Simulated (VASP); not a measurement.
A run of VASP 6.6.1 is set up as follows.

File INCAR:

```
SYSTEM = InGaP2
  PREC = Accurate
  ENCUT = 520
  EDIFF = 1E-6
  ISMEAR = 0
  SIGMA = 0.1
  LREAL = .False.
  LASPH = .True.
  NELM = 80
  ALGO = Normal
  ISIF = 2
  LWAVE = .False.
  LCHARG = .False.
  GGA = PE
  NBANDS = 26
```

The input KPOINTS:

```
Automatic mesh
0
Gamma
  4 4 4
  0 0 0
```

Contents of POSCAR:

```
InGaP2
1.0
    4.0616334951      0.0000000000      0.0000000000
    0.0000000000      4.0616334951      0.0000000000
    0.0000000000      0.0000000000      5.7090469704
In Ga P
1 1 2
Direct
    0.5000000000      0.5000000000      0.5000000000
    0.0000000000      0.0000000000      0.0000000000
    0.5000000000      0.0000000000      0.7716230673
    0.0000000000      0.5000000000      0.2283769327
```

Potentials or basis: VASP PAW PBE potentials, release 64 (In_d, Ga_d, P).

Run with:

```bash
$ cat potpaw_PBE.64/In_d/POTCAR potpaw_PBE.64/Ga_d/POTCAR potpaw_PBE.64/P/POTCAR > POTCAR
$ mpirun -np 1 vasp_std > vasp.out
```

Task: Estimate the pressure.

Result: 0.1 GPa.

Task: Estimate the band gap on the k mesh.

Result: 0.76 eV, direct.

Task: What does it give for the largest force?

Result: 0.036 eV/Å.

Stress tensor (GPa, compression positive):
```
0.02 0.00 0.00
0.00 0.02 0.00
0.00 0.00 0.12
```

Caveat: spin-orbit coupling is left out, which moves the levels of the heavy elements. A hybrid or GW would open this gap; PBE tends to underestimate it.

Timing: the PBE single point behind this (4 atoms in its input) took 25 s (wall time) on one MPI rank of Intel Xeon 6975P-C (Granite Rapids). The host was shared, so the time is rough.
